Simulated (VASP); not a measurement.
Wanted: the native input for a VASP 6.6.1 run.

| Quantity | Value |
| --- | --- |
| Task | electric field gradients |
| Functional | LDA |
| Potentials or basis | VASP PAW LDA potentials, release 64 (Ti_sv, Sb) |
| Cutoff | 520 eV |
| k mesh | 12 × 12 × 7 |
| Occupations | fermi-dirac, width 0.03 eV |
| Spin | no spin polarisation |
| Dipole correction | no |
| Further INCAR settings | ALGO = Normal; EDIFF = 1e-08; NBANDS = 25 |

The structure of TiSb lies in POSCAR:

```
TiSb
1.0
    4.1304740752      0.0000000000      0.0000000000
   -2.0652370377      3.5770954788      0.0000000000
    0.0000000000      0.0000000000      6.3252144578
Ti Sb
2 2
Direct
    0.0000000000      0.0000000000      0.0000000000
    0.0000000000      0.0000000000      0.5000000000
    0.3333333333      0.6666666667      0.2500000000
    0.6666666667      0.3333333333      0.7500000000
```

One way to write it, as run:

INCAR

```
ALGO = Normal
EDIFF = 1E-8
ENCUT = 520
ISIF = 2
ISMEAR = -1
LASPH = True
LCHARG = False
LEFG = True
LREAL = False
LWAVE = False
NBANDS = 25
NELM = 60
PREC = Accurate
SIGMA = 0.03
```

KPOINTS

```
k-points
0
Gamma
  12 12 7
```

Potentials or basis: VASP PAW LDA potentials, release 64 (Ti_sv, Sb).

The run is started by

```bash
$ cat potpaw_LDA.64/Ti_sv/POTCAR potpaw_LDA.64/Sb/POTCAR > POTCAR
$ mpirun -np 1 vasp_std > vasp.out
```

Results of the run:

| Item | Value |
| --- | --- |
| Pressure | -9.6 GPa |
| Band gap on the k mesh | zero (bands 17 and 18 overlap by 0.46 eV) |
| Largest electric field gradient by atom | Ti -50.4; Sb +28.3 V/Å² |

Caveat: the cell stands under tension; without QUAD_EFG the Cq values of the log hold for a quadrupole moment of 1 mb, not for the nuclei; spin-orbit coupling is left out, which moves the levels of the heavy elements.

Run time: 110 s on 1 thread of AMD EPYC 9R45 96-Core Processor (Zen 5), with other jobs on the host, peak memory 0.25 GiB.
